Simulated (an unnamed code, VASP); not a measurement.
## KTaO3 in VASP and in the unnamed code

```
K Ta O
1.0
     4.01178    0.00000    0.00000
     0.00000    4.01178    0.00000
     0.00000    0.00000    4.01178
K Ta O
1 1 3
Direct
  0.50000 0.50000 0.50000
  0.00000 0.00000 0.00000
  0.50000 0.00000 0.00000
  0.00000 0.50000 0.00000
  0.00000 0.00000 0.50000
```

Alike in both runs: task single point; functional PBEsol; k mesh 8 × 8 × 8; no spin polarisation.

|  | VASP | unnamed code |
| --- | --- | --- |
| version | VASP 6.6.1 | unnamed code |
| potentials or method | VASP PAW PBE potentials, release 64 (K_sv, Ta_pv, O) | scalar-relativistic, plane waves, PAW |
| plane-wave cutoff (eV) | 600 | 420 |
| occupations | gaussian, width 0.01 eV | fixed |
| valence electrons in the cell | 38 | 40 |

```tsv
	VASP	unnamed code	unnamed code less VASP
gap on the k mesh at the Fermi level (eV)	2.05	2.09	+0.045
least direct gap on the mesh (eV)	2.68	2.71	+0.035
pressure (GPa)	-3.3	-3.9	-0.52
```

VASP's potentials were made for PBE, not for PBEsol. VASP's potentials hold 38 valence electrons a cell and the unnamed code's 40, so a difference there can come from the potentials and not from the codes.

Spin-orbit coupling is off throughout.

Run times:

|  | VASP | unnamed code |
| --- | --- | --- |
| wall time | not given | 4.6 s |
| run on | 1 core | 1 thread |
| processor | virtual AMD Turin | Intel Xeon at 2.7 GHz |
| launch command | `mpirun -np 1 vasp_std > vasp.out` | `dft run input.yaml --threads 1 --pin off --max-ram 3072MiB --backend cpu --events-out ev --progress --plain --runs-dir out` |

Each run was timed once on a shared host, so it is rough. A run may also have computed things that aren't shown. The unnamed code was a development build. These times show the scale of the cost.
